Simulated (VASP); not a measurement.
Here is a VASP 6.6.1 calculation.

The input INCAR:

```
  PREC = Accurate
  ENCUT = 500
  EDIFF = 1E-6
  ISMEAR = -1
  SIGMA = 0.05
  LREAL = F
  LASPH = T
  NELM = 120
  ALGO = Normal
  ISIF = 2
  LWAVE = F
  LCHARG = T
  GGA = CA
  LELF = T
  LVHAR = T
  NBANDS = 28
  GGA_COMPAT = F
```

Contents of KPOINTS:

```
regular mesh
0
Gamma
  4 4 4
```

Contents of POSCAR:

```
TePb2S
1.0
    4.4744900000      0.0000000000      0.0000000000
    0.0000000000      4.4744900000      0.0000000000
    0.0000000000      0.0000000000      6.4143585000
Te Pb S
1 2 1
Direct
    0.5000000000      0.5000000000      0.0000000000
    0.0000000000      0.0000000000      0.0000000000
    0.5000000000      0.5000000000      0.5000000000
    0.0000000000      0.0000000000      0.5000000000
```

Potentials or basis: VASP PAW LDA potentials, release 64 (Te, Pb_d, S).

Command:

```console
$ cat potpaw_LDA.64/Te/POTCAR potpaw_LDA.64/Pb_d/POTCAR potpaw_LDA.64/S/POTCAR > POTCAR
$ mpirun -np 1 vasp_std > vasp.out
```

(1) Estimate the pressure.

(2) Predict the band gap on the k mesh.

Answers

(1) -4.4 GPa.

(2) 0.07 eV.

Caveat: the cell stands under tension; spin-orbit coupling is left out, which moves the levels of the heavy elements.

The LDA single point behind this (4 atoms in its input) took 48 s (wall time) on one MPI rank of Intel Xeon 8481C. The host was shared with other jobs, which can slow a run.
